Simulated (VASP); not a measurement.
# Nd2Sb2Rh (P4/mmm) in VASP: single point with PBE

Aim: the single point of Nd2Sb2Rh with PBE.

All numbers are computed with VASP 6.6.1; they aren't measurements. Logs are shortened: lines on timing, memory, paths and dates and some standing lists are left out, and cuts for length are marked.

## 1. The cell of the first run

The structure is tetragonal, space group P4/mmm (No. 123). Conventional cell: a = 4.041 Å, b = 4.041 Å, c = 9.355 Å, α = 90.00°, β = 90.00°, γ = 90.00°. Nd (site symmetry 4/mmm) has 8 Sb at 3.22 Å and 4 Nd at 4.04 Å within 4.2 Å. Within 3.8 Å of Nd (site symmetry 4/mmm) lie 4 Rh at 2.86 Å and 2 Sb at 3.19 Å. Within 4.1 Å of Sb (site symmetry 4mm) lie 5 Sb at 2.97 to 4.04 Å and 5 Nd at 3.19 to 3.22 Å. Within 3.8 Å of Rh (site symmetry 4/mmm) lie 4 Nd at 2.86 Å.

The cell was generated, and may not be a known phase.

## 2. Single point, PBE, collinear spin, ferromagnetic start

File INCAR:

```
SYSTEM = Nd2Sb2Rh
ALGO = All ; EDIFF = 1E-6
ENCUT = 690 ; GGA = PE
GGA_COMPAT = .False. ; ISEARCH = 1
ISIF = 2 ; ISMEAR = 0
ISPIN = 2 ; KPAR = 4
LASPH = .True. ; LCHARG = .True.
LMAXMIX = 6 ; LORBIT = 11
LREAL = .False. ; LVHAR = .True.
LWAVE = .False. ; MAGMOM = 0 0 0 0 1
NBANDS = 38 ; NELM = 300
PREC = Accurate ; SIGMA = 0.1
```

File KPOINTS:

```
k-points
0
Gamma
  4 4 2
  0 0 0
```

File POSCAR:

```
Nd2Sb2Rh
1.0
    4.0412169154      0.0000000000      0.0000000000
    0.0000000000      4.0412169154      0.0000000000
    0.0000000000      0.0000000000      9.3549084410
Nd Sb Rh
2 2 1
Direct
    0.0000000000      0.0000000000      0.5000000000
    0.5000000000      0.5000000000      0.0000000000
    0.5000000000      0.5000000000      0.3410837505
    0.5000000000      0.5000000000      0.6589162495
    0.0000000000      0.0000000000      0.0000000000
```

Potentials or basis: VASP PAW PBE potentials, release 64 (Nd, Sb, Rh_pv).

The run is started by

```bash
> cat potpaw_PBE.64/Nd/POTCAR potpaw_PBE.64/Sb/POTCAR potpaw_PBE.64/Rh_pv/POTCAR > POTCAR
> mpirun -np 4 vasp_std > vasp.out
```

OUTCAR:

```text
SYSTEM = Nd2Sb2Rh
   EDIFF = 1E-6
   ENCUT = 690
   GGA = PE
   ISIF = 2
   ISMEAR = 0
   ISPIN = 2
   LASPH = .True.
   LORBIT = 11
   LREAL = .False.
   NELM = 300
   PREC = Accurate

 ion  position               nearest neighbor table
   1  0.000  0.000  0.500-   3 3.22   4 3.22   3 3.22   4 3.22   3 3.22   4 3.22   3 3.22   4 3.22

   2  0.500  0.500  0.000-   5 2.86   5 2.86   5 2.86   5 2.86   3 3.19   4 3.19
   3  0.500  0.500  0.341-   4 2.97   2 3.19   1 3.22   1 3.22   1 3.22   1 3.22
   4  0.500  0.500  0.659-   3 2.97   2 3.19   1 3.22   1 3.22   1 3.22   1 3.22
   5  0.000  0.000  0.000-   2 2.86   2 2.86   2 2.86   2 2.86

  LATTYP: Found a simple tetragonal cell.
 ALAT       =     4.0412169154
 C/A-ratio  =     2.3148741176

  Lattice vectors:

 A1 = (   4.0412169154,   0.0000000000,   0.0000000000)
 A2 = (   0.0000000000,   4.0412169154,   0.0000000000)
 A3 = (   0.0000000000,   0.0000000000,   9.3549084410)

Analysis of symmetry for initial positions (statically):
=====================================================================
 Subroutine PRICEL returns:
 Original cell was already a primitive cell.

 Routine SETGRP: Setting up the symmetry group for a
 simple tetragonal supercell.

 Subroutine GETGRP returns: Found 16 space group operations
 (whereof 16 operations were pure point group operations)
 out of a pool of 16 trial point group operations.

The static configuration has the point symmetry D_4h.

Analysis of symmetry for dynamics (positions and initial velocities):
=====================================================================
 Subroutine PRICEL returns:
 Original cell was already a primitive cell.

 Routine SETGRP: Setting up the symmetry group for a
 simple tetragonal supercell.

 Subroutine GETGRP returns: Found 16 space group operations
 (whereof 16 operations were pure point group operations)
 out of a pool of 16 trial point group operations.

The dynamic configuration has the point symmetry D_4h.

Analysis of structural, dynamic, and magnetic symmetry:
=====================================================================
 Subroutine PRICEL returns:
 Original cell was already a primitive cell.

 Routine SETGRP: Setting up the symmetry group for a
 simple tetragonal supercell.

 Subroutine GETGRP returns: Found 16 space group operations
 (whereof 16 operations were pure point group operations)
 out of a pool of 16 trial point group operations.

The overall configuration has the point symmetry D_4h.

 Subroutine INISYM returns: Found 16 space group operations
 (whereof 16 operations are pure point group operations),
 and found     1 'primitive' translations

----------------------------------------------------------------------------------------

                                     Primitive cell

  volume of cell :     152.7791

  direct lattice vectors                    reciprocal lattice vectors
     4.041216915  0.000000000  0.000000000     0.247450216  0.000000000  0.000000000
     0.000000000  4.041216915  0.000000000     0.000000000  0.247450216  0.000000000
     0.000000000  0.000000000  9.354908441     0.000000000  0.000000000  0.106895755

  length of vectors
     4.041216915  4.041216915  9.354908441     0.247450216  0.247450216  0.106895755

  position of ions in fractional coordinates (direct lattice)
     0.000000000  0.000000000  0.500000000
     0.500000000  0.500000000  0.000000000
     0.500000000  0.500000000  0.341083750
     0.500000000  0.500000000  0.658916250
     0.000000000  0.000000000  0.000000000

  ion indices of the primitive-cell ions
   primitive index   ion index
                 1           1
                 2           2
                 3           3
                 4           4
                 5           5

----------------------------------------------------------------------------------------

 KPOINTS: k-points

Automatic generation of k-mesh.
 Grid dimensions read from file:
 generate k-points for:    4    4    2

 Generating k-lattice:

  Cartesian coordinates                     Fractional coordinates (reciprocal lattice)
     0.061862554  0.000000000  0.000000000     0.250000000  0.000000000  0.000000000
     0.000000000  0.061862554  0.000000000     0.000000000  0.250000000  0.000000000
     0.000000000  0.000000000  0.053447877     0.000000000  0.000000000  0.500000000

  Length of vectors
     0.061862554  0.061862554  0.053447877

  Shift w.r.t. Gamma in fractional coordinates (k-lattice)
     0.000000000  0.000000000  0.000000000

 Subroutine IBZKPT returns following result:
 ===========================================

 Found     12 irreducible k-points:

 Following reciprocal coordinates:
            Coordinates               Weight
  0.000000  0.000000  0.000000      1.000000
  0.250000  0.000000  0.000000      4.000000
  0.500000  0.000000  0.000000      2.000000
  0.250000  0.250000  0.000000      4.000000
  0.500000  0.250000  0.000000      4.000000
  0.500000  0.500000  0.000000      1.000000
  0.000000  0.000000  0.500000      1.000000
  0.250000  0.000000  0.500000      4.000000
  0.500000  0.000000  0.500000      2.000000
  0.250000  0.250000  0.500000      4.000000
  0.500000  0.250000  0.500000      4.000000
  0.500000  0.500000  0.500000      1.000000
   k-points           NKPTS =     12   k-points in BZ     NKDIM =     12   number of bands    NBANDS=     38
   number of dos      NEDOS =    301   number of ions     NIONS =      5
   total plane-waves  NPLWV = 103680
   dimension x,y,z NGX =    36 NGY =   36 NGZ =   80
   dimension x,y,z NGXF=    72 NGYF=   72 NGZF=  160
   ions per type =               2   2   1
   NGX,Y,Z   is equivalent  to a cutoff of  14.81, 14.81, 14.22 a.u.
   NGXF,Y,Z  is equivalent  to a cutoff of  29.62, 29.62, 28.43 a.u.
 SYSTEM =  Nd2Sb2Rh
   PREC   = accura    normal or accurate (medium, high low for compatibility)
   ISTART =      0    job   : 0-new  1-cont  2-samecut
   ICHARG =      2    charge: 1-file 2-atom 10-const
   ISPIN  =      2    spin polarized calculation?
   LNONCOLLINEAR =      F non collinear calculations
   LSORBIT =      F    spin-orbit coupling
   LASPH  =      T    aspherical Exc in radial PAW
   ENCUT  =  690.0 eV  50.71 Ry    7.12 a.u.   8.66  8.66 20.04*2*pi/ulx,y,z
   NELM   =    300;   NELMIN=  2; NELMDL= -5     # of ELM steps
   EDIFF  = 0.1E-05   stopping-criterion for ELM
   LREAL  =      F    real-space projection
   EDIFFG = 0.1E-04   stopping-criterion for IOM
   NSW    =      0    number of steps for IOM
   IBRION =     -1    ionic relax: 0-MD 1-quasi-New 2-CG
   NFREE  =      0    steps in history (QN), initial steepest desc. (CG)
   ISIF   =      2    stress and relaxation
   ISYM   =      2    0-nonsym 1-usesym 2-fastsym
   POTIM  = 0.5000    time-step for ionic-motion
   TEBEG  =    0.0;   TEEND  =   0.0 temperature during run
   PSTRESS=    0.0 pullay stress
   NELECT =      53.0000    total number of electrons
   NUPDOWN=      -1.0000    fix difference up-down
   EMIN   =  10.00;   EMAX   =-10.00  energy-range for DOS
   EFERMI =   0.00;   METHOD = LEGACY
   ISMEAR =     0;   SIGMA  =   0.10  broadening in eV -4-tet -1-fermi 0-gaus
   EFERMI_NEDOS =   21; number of points for ismear=-14 and -15
   IALGO  =     58    algorithm
   IMIX   =      4    mixing-type and parameters
     AMIX     =   0.40;   BMIX     =  1.00
     AMIX_MAG =   1.60;   BMIX_MAG =  1.00
  volume/ion in A,a.u.               =      30.56       206.20
  Fermi-wavevector in a.u.,A,eV,Ry     =   1.150303  2.173757 18.003181  1.323196
  Thomas-Fermi vector in A             =   2.286967
   LORBIT       =     11    0 simple, 1 ext, 2 COOP (PROOUT), +10 PAW based schemes
   GGA     = PE    functional components
   LHFCALC =     F    Hartree Fock is set to
   AEXX    =    0.0000 exact exchange contribution
   IVDW    =     0    specifies the selected vdW correction
   LEPSILON=     F    determine dielectric tensor
   LRPA    =     F    only Hartree local field effects (RPA)
 spin polarized calculation
 Gauss-broadening in eV      SIGMA  =   0.10
  energy-cutoff  :      690.00
  volume of cell :      152.78
 maximum number of plane-waves:      6329
 NGX is ok and might be reduce to    36

 number of electron      53.0000007 magnetization       6.5352697

 Free energy of the ion-electron system (eV)
  ---------------------------------------------------
  ext. energy  EPLUGINS =         0.00000000
  ---------------------------------------------------
  free energy    TOTEN  =       -30.09497103 eV

  energy without entropy =      -30.06265148  energy(sigma->0) =      -30.07881126

 E-fermi :   5.1425     XC(G=0):  -9.7359

 val. band max:        5.1462637921   @ k =   0.5000   0.0000   0.0000
 cond. band min:       5.1789249818   @ k =   0.0000   0.0000   0.5000
 fundamental gap:      0.0326611897
 Fermi energy:         5.1424756359

 spin component 1

 k-point     1 :       0.0000    0.0000    0.0000
  band No.  band energies     occupation
      1     -39.8809      1.00000
      2     -39.8809      1.00000
      3     -39.6415      1.00000
      4     -32.0159      1.00000
      5     -31.9316      1.00000
      6     -13.3351      1.00000
[... 30 lines left out ...]
     37       5.7286      0.00000
     38       6.0740      0.00000

 k-point     2 :       0.2500    0.0000    0.0000
  band No.  band energies     occupation
      1     -39.8845      1.00000
      2     -39.8804      1.00000
      3     -39.6414      1.00000
      4     -32.0081      1.00000
      5     -31.9190      1.00000
      6     -13.3382      1.00000
[... 30 lines left out ...]
     37       5.7874      0.00000
     38       5.8636      0.00000
[... 367 lines left out ...]
     37       5.6913      0.00000
     38       5.8481      0.00000

 k-point    12 :       0.5000    0.5000    0.5000
  band No.  band energies     occupation
      1     -39.8846      1.00000
      2     -39.8846      1.00000
      3     -39.6410      1.00000
      4     -31.9859      1.00000
      5     -31.9070      1.00000
      6     -13.4024      1.00000
[... 30 lines left out ...]
     37       5.8402      0.00000
     38       5.8527      0.00000
 Fermi energy:         5.1424756359

 spin component 2

 k-point     1 :       0.0000    0.0000    0.0000
  band No.  band energies     occupation
      1     -40.1021      1.00000
      2     -40.1021      1.00000
      3     -39.8858      1.00000
      4     -30.5190      1.00000
      5     -30.4936      1.00000
      6     -12.2344      1.00000
[... 30 lines left out ...]
     37       7.7235      0.00000
     38       7.7249      0.00000

 k-point     2 :       0.2500    0.0000    0.0000
  band No.  band energies     occupation
      1     -40.1052      1.00000
      2     -40.1017      1.00000
      3     -39.8857      1.00000
      4     -30.5101      1.00000
      5     -30.4802      1.00000
      6     -12.2617      1.00000
[... 30 lines left out ...]
     37       7.7266      0.00000
     38       7.8194      0.00000
[... 367 lines left out ...]
     37       7.6503      0.00000
     38       7.6977      0.00000

 k-point    12 :       0.5000    0.5000    0.5000
  band No.  band energies     occupation
      1     -40.1057      1.00000
      2     -40.1057      1.00000
      3     -39.8853      1.00000
      4     -30.4850      1.00000
      5     -30.4657      1.00000
      6     -12.3185      1.00000
[... 30 lines left out ...]
     37       7.6276      0.00000
     38       7.6335      0.00000

------------------------ aborting loop because EDIFF is reached ----------------------------------------

  FORCE on cell =-STRESS in cart. coord.  units (eV):
  Direction    XX          YY          ZZ          XY          YZ          ZX
  --------------------------------------------------------------------------------------
  -------------------------------------------------------------------------------------
  Total       -0.3818603     -0.3818603     -0.0932157      0.0000000      0.0000000      0.0000000
  in kB       -4.0045269     -4.0045269     -0.9775425      0.0000000      0.0000000      0.0000000
  external PRESSURE =      -2.9955321 kB  Pullay stress =       0.0000000 kB

 VOLUME and BASIS-vectors are now :
 -----------------------------------------------------------------------------
  energy-cutoff  :      690.00
  volume of cell :      152.78
      direct lattice vectors                 reciprocal lattice vectors
     4.041216915  0.000000000  0.000000000     0.247450216  0.000000000  0.000000000
     0.000000000  4.041216915  0.000000000     0.000000000  0.247450216  0.000000000
     0.000000000  0.000000000  9.354908441     0.000000000  0.000000000  0.106895755

 POSITION                                       TOTAL-FORCE (eV/Angst)
 -----------------------------------------------------------------------------------
      0.00000      0.00000      4.67745        -0.000000     -0.000000      0.000000
      2.02061      2.02061      0.00000        -0.000000     -0.000000      0.000000
      2.02061      2.02061      3.19081        -0.000000      0.000000      0.162511
      2.02061      2.02061      6.16410         0.000000      0.000000     -0.162511
      0.00000      0.00000      0.00000        -0.000000     -0.000000      0.000000
 -----------------------------------------------------------------------------------
    total drift:                                0.000000      0.000000     -0.000000

  FREE ENERGIE OF THE ION-ELECTRON SYSTEM (eV)
  ---------------------------------------------------
  free  energy   TOTEN  =       -30.0949710299 eV

  energy  without entropy=      -30.0626422974  energy(sigma->0) =      -30.07880666

 total charge

# of ion       s       p       d       f       tot
--------------------------------------------------
    1        1.986   5.426   0.519   3.232  11.163
    2        2.008   5.363   0.567   3.212  11.150
    3        1.175   1.263   0.023   0.000   2.461
    4        1.175   1.263   0.023   0.000   2.461
    5        0.407   6.025   7.410   0.000  13.841
--------------------------------------------------
tot          6.751  19.339   8.542   6.444  41.076

 magnetization (x)

# of ion       s       p       d       f       tot
--------------------------------------------------
    1       -0.014  -0.114   0.081   3.142   3.096
    2       -0.009  -0.101   0.073   3.021   2.984
    3       -0.005  -0.012   0.003   0.000  -0.014
    4       -0.005  -0.012   0.003   0.000  -0.014
    5        0.008   0.009  -0.306   0.000  -0.288
--------------------------------------------------
tot         -0.025  -0.229  -0.144   6.163   5.764
```

Wall time 17 min (4 MPI ranks of AMD EPYC 7R43 (Zen 3), shared host); peak memory 0.65 GiB.

Results:

| Quantity | Value |
| --- | --- |
| Free energy | -30.0950 eV |
| Pressure | -0.3 GPa |
| Largest force | 0.163 eV/Å |
| Net moment | 6.54 μB per cell |
| Site moments | Nd +3.10, +2.98; Sb -0.01; Rh -0.29 μB |
| Valence electrons inside the program's atomic spheres | Nd 11.16, 11.15; Sb 2.46; Rh 13.84 |

Forces in eV/Å, atoms in the order of the input:
```
Nd   0.000  0.000  0.000
Nd   0.000  0.000  0.000
Sb   0.000  0.000  0.163
Sb   0.000  0.000 -0.163
Rh   0.000  0.000  0.000
```

Stress tensor (GPa, compression positive):
```
-0.40  0.00  0.00
 0.00 -0.40  0.00
 0.00  0.00 -0.10
```

Caveat: the k points lie up to 0.39 Å⁻¹ apart; the magnetic or orbital state may not be the lowest; spin-orbit coupling is left out, which moves the levels of the heavy elements; semilocal functionals describe open f shells poorly, which spoils levels, moments and volumes. The state reached can hang on the start; a lower one may exist.
